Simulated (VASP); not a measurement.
Write the native input for VASP 6.6.1 that does the following.

```yaml
Task: single point
Functional: PBE
Potentials_or_basis: VASP PAW PBE potentials, release 64 (Al, Cu)
Cutoff: 600 eV
k_mesh: 12 × 12 × 12
Occupations: methfessel-paxton, width 0.2 eV
Spin: no spin polarisation
Dipole_correction: no
Further_INCAR_settings: ALGO = Normal; EDIFF = 1e-06; NBANDS = 26
```

The structure of Al2Cu lies in POSCAR:

```
Al2Cu
1.0
   -3.0299353190      3.0299353190      2.4367451670
    3.0299353190     -3.0299353190      2.4367451670
    3.0299353190      3.0299353190     -2.4367451670
Al Cu
4 2
Direct
    0.6582717141      0.1582717141      0.8165434282
    0.1582717141      0.3417282859      0.5000000000
    0.3417282859      0.8417282859      0.1834565718
    0.8417282859      0.6582717141      0.5000000000
    0.2500000000      0.2500000000      0.0000000000
    0.7500000000      0.7500000000      0.0000000000
```

These files were run (other wordings do the same):

INCAR

```
PREC = Accurate
ENCUT = 600
EDIFF = 1E-6
ISMEAR = 1
SIGMA = 0.2
LREAL = False
LASPH = True
NELM = 120
ALGO = Normal
ISIF = 2
LWAVE = False
LCHARG = False
GGA = PE
NBANDS = 26
GGA_COMPAT = False
```

KPOINTS

```
regular mesh
0
Gamma
  12 12 12
```

Potentials or basis: VASP PAW PBE potentials, release 64 (Al, Cu).

The run is started by

```bash
$ cat potpaw_PBE.64/Al/POTCAR potpaw_PBE.64/Cu/POTCAR > POTCAR
$ mpirun -np 1 vasp_std > vasp.out
```

It gave:

| Item | Value |
| --- | --- |
| Pressure | 0.2 GPa |
| Largest force | 0.004 eV/Å |
| Band gap on the k mesh | zero (bands 17 and 18 overlap by 4.34 eV) |

Wall time 11 min on 1 thread of Oxide Virtual Turin-like Processor, on a shared host, peak memory 0.49 GiB.
